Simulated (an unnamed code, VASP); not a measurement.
Two plane-wave programs on AlNi3

```
Al Ni
1.0
     3.73883    0.00000    0.00000
     0.00000    3.73883    0.00000
     0.00000    0.00000    3.73883
Al Ni
1 3
Direct
  0.00000 0.00000 0.00000
  0.00000 0.50000 0.50000
  0.50000 0.50000 0.00000
  0.50000 0.00000 0.50000
```

Alike in both runs: task relaxation of cell and atoms; functional PBE; k mesh 6 × 6 × 6; occupations gaussian, width 0.1 eV; collinear spin.

|  | VASP | unnamed code |
| --- | --- | --- |
| version | VASP 6.6.1 | unnamed code |
| potentials or method | VASP PAW PBE potentials, release 64 (Al, Ni), cutoff 600 eV | scalar-relativistic, plane waves, PAW |
| valence electrons in the cell | 33 | 57 |

```tsv
	VASP	unnamed code	unnamed code less VASP
gap on the k mesh at the Fermi level, each at its own relaxed structure (eV)	none	none	-
net moment per atom (μB)	0.18	0.18	+0.002
size of the moment on the site where the two differ most (μB)	0.26	0.28	+0.015
relaxed volume (Å³/atom)	11.36	11.35	-0.003
relaxed length of the cell vector where the two differ most in proportion (Å)	3.568	3.568	-0.0003
```

Site moments also hang on the region over which each program counts them. A gap of «none» marks a metal or a gap that the smearing closes. VASP's potentials hold 33 valence electrons a cell and the unnamed code's 57, so a difference there can come from the potentials and not from the codes.

Run times:

- unnamed code: 32 s of wall time on 1 thread of an Arm Neoverse V1, started by `dft run input.yaml --threads 1 --pin off --max-ram 2560MiB --backend cpu --events-out ev --progress --plain --runs-dir out`.

Each run was timed once on a shared host, so it is rough. The unnamed code's time covers its whole relaxation, of 5 steps. The unnamed code was a development build.
